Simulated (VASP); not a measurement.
Set up this calculation in VASP 6.6.1, as the native input.

| Quantity | Value |
| --- | --- |
| Task | relaxation of cell and atoms |
| Functional | PBE |
| Potentials or basis | VASP PAW PBE potentials, release 64 (Rb_sv, Y_sv) |
| Cutoff | 600 eV |
| k mesh | 12 × 12 × 14 |
| Occupations | gaussian, width 0.1 eV |
| Spin | no spin polarisation |
| Dipole correction | no |
| Further INCAR settings | ALGO = Fast; EDIFF = 1e-07; IBRION = 2; EDIFFG = -0.01; NSW = 100; ISIF = 3 |

The structure of RbY2 lies in POSCAR:

```
RbY2
1.0
    6.4234133101      0.0000000000      0.0000000000
   -3.2117066550      5.5628391055      0.0000000000
    0.0000000000      0.0000000000      3.4381489408
Rb Y
1 2
Direct
    0.0000000000      0.0000000000      0.0000000000
    0.3333333333      0.6666666667      0.5000000000
    0.6666666667      0.3333333333      0.5000000000
```

These files were run (other wordings do the same):

INCAR

```
ALGO     = Fast           # electronic algorithm
EDIFF    = 1E-7           # SCF threshold, eV
EDIFFG   = -0.01          # ionic threshold
ENCUT    = 600            # plane-wave cutoff, eV
GGA      = PE             # functional
IBRION   = 2              # ionic algorithm
ISIF     = 3              # what is computed and relaxed
ISMEAR   = 0              # smearing method
LASPH    = T              # aspherical terms in the spheres
LCHARG   = F              # write CHGCAR
LREAL    = F              # projectors in reciprocal space
LWAVE    = F              # write WAVECAR
NELM     = 80             # most SCF steps
NSW      = 100            # ionic steps
PREC     = Accurate       # precision mode
SIGMA    = 0.1            # smearing width, eV
```

KPOINTS

```
k-points
0
Gamma
  12 12 14
```

Potentials or basis: VASP PAW PBE potentials, release 64 (Rb_sv, Y_sv).

The run is started by

```bash
$ cat potpaw_PBE.64/Rb_sv/POTCAR potpaw_PBE.64/Y_sv/POTCAR > POTCAR
$ mpirun -np 1 vasp_std > vasp.out
```

It gave:

```json
{"Relaxed volume": "41.19 Å³/atom", "Relaxed cell": "a = 6.436 Å, b = 6.436 Å, c = 3.445 Å, α = 90.00°, β = 90.00°, γ = 120.00°", "Space group after relaxing (to 0.1 Å)": "P6/mmm (No. 191)", "Energy gained by relaxing": "0.1 meV/atom", "Ionic steps": "2", "Pressure after relaxing": "0.0 GPa", "Band gap on the k mesh": "zero (an odd number of electrons rules out a gap without spin polarisation)"}
```

Wall time 89 min on 1 thread of Intel Xeon 8259CL (shared host), peak memory 0.66 GiB.
